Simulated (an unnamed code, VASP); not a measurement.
**One calculation of CuCl, two programs**

```
Cu Cl
1.0
     0.00000    2.65525    2.65525
     2.65525    0.00000    2.65525
     2.65525    2.65525    0.00000
Cu Cl
1 1
Direct
  0.00000 0.00000 0.00000
  0.75000 0.75000 0.75000
```

Change from the starting cell: volume scaled by 0.9405.

Alike in both runs: task single point; functional PBE; k mesh 13 × 13 × 13; occupations fermi-dirac, width 0.05 eV; no spin polarisation.

```csv
,VASP,unnamed code
version,VASP 6.6.1,unnamed code
potentials or method,"VASP PAW PBE potentials, release 64 (Cu, Cl), cutoff 600 eV","all-electron LAPW, scalar-relativistic"
```

```tsv
	VASP	unnamed code	unnamed code less VASP
pressure (GPa)	3.8	3.7	-0.14
```

The unnamed code ran all-electron here, and VASP with PAW potentials.
